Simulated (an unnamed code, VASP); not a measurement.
## PbS: VASP beside the unnamed code

Contents of INCAR:

```
SYSTEM = PbS
  PREC = Accurate
  ENCUT = 500
  EDIFF = 1E-6
  ISMEAR = 0
  SIGMA = 0.1
  LREAL = .FALSE.
  LASPH = .TRUE.
  NELM = 120
  ALGO = Normal
  ISIF = 2
  LWAVE = .FALSE.
  LCHARG = .FALSE.
  GGA = PE
  NBANDS = 28
  GGA_COMPAT = .FALSE.
```

Contents of KPOINTS:

```
regular mesh
0
G
  4 4 4
  0 0 0
```

Contents of POSCAR:

```
PbS
1.0
    4.3230322712      0.0000000000      0.0000000000
    0.0000000000      4.3230322712      0.0000000000
    0.0000000000      0.0000000000      5.8857757545
Pb S
2 2
Direct
    0.0000000000      0.0000000000      0.0000000000
    0.5000000000      0.5000000000      0.5000000000
    0.5000000000      0.5000000000      0.0000000000
    0.0000000000      0.0000000000      0.5000000000
```

Input for the unnamed code:

```yaml
crystal:
  lattice:
    - [4.3230322712, 0.0, 0.0]
    - [0.0, 4.3230322712, 0.0]
    - [0.0, 0.0, 5.8857757545]
  atoms:
    - { symbol: Pb, position: [0.0, 0.0, 0.0] }
    - { symbol: Pb, position: [0.5, 0.5, 0.5] }
    - { symbol: S, position: [0.5, 0.5, 0.0] }
    - { symbol: S, position: [0.0, 0.0, 0.5] }
basis:
  ecutwfc: 420
kpoints:
  mp_grid: { grid: [4, 4, 4] }
hamiltonian:
  xc: pbe
  pseudopotentials: { kind: paw }
scf:
  occupations: { method: gaussian, width: 0.1 }
output:
  forces: true
  stress: true
  eigenvalues: true
```

Alike in both runs: task single point; functional PBE; k mesh 4 × 4 × 4; occupations gaussian, width 0.1 eV; no spin polarisation.

|  | VASP | unnamed code |
| --- | --- | --- |
| version | VASP 6.6.1 | unnamed code |
| potentials or method | VASP PAW PBE potentials, release 64 (Pb_d, S) | scalar-relativistic, plane waves, PAW |
| plane-wave cutoff (eV) | 500 | 420 |
| valence electrons in the cell | 40 | 40 |

```csv
,VASP,unnamed code,unnamed code less VASP
gap on the k mesh at the Fermi level (eV),0.51,0.50,-0.006
least direct gap on the mesh (eV),0.51,0.50,-0.006
pressure (GPa),-0.5,-0.4,+0.07
"traceless stress, the component that is largest in VASP (GPa)",2.90,2.89,-0.006
```

The functional is the same, so the differences come from potentials, cutoffs and numerics.

Neither program's run includes spin-orbit coupling.

How long it took:

|  | VASP | unnamed code |
| --- | --- | --- |
| wall time | not given | 3.5 s |
| run on | 1 core | 4 threads |
| processor | Intel Xeon 8259CL | AMD EPYC (Zen 3) |
| launch command | `mpirun -np 1 vasp_std > vasp.out` | `dft run input.yaml --threads 4 --pin off --max-ram 10240MiB --backend cpu --events-out ev --progress --plain --runs-dir out` |

Each time is that of a single run on a host shared with other jobs, which can slow it. A time includes anything else that the run computed. The unnamed code was a development build.
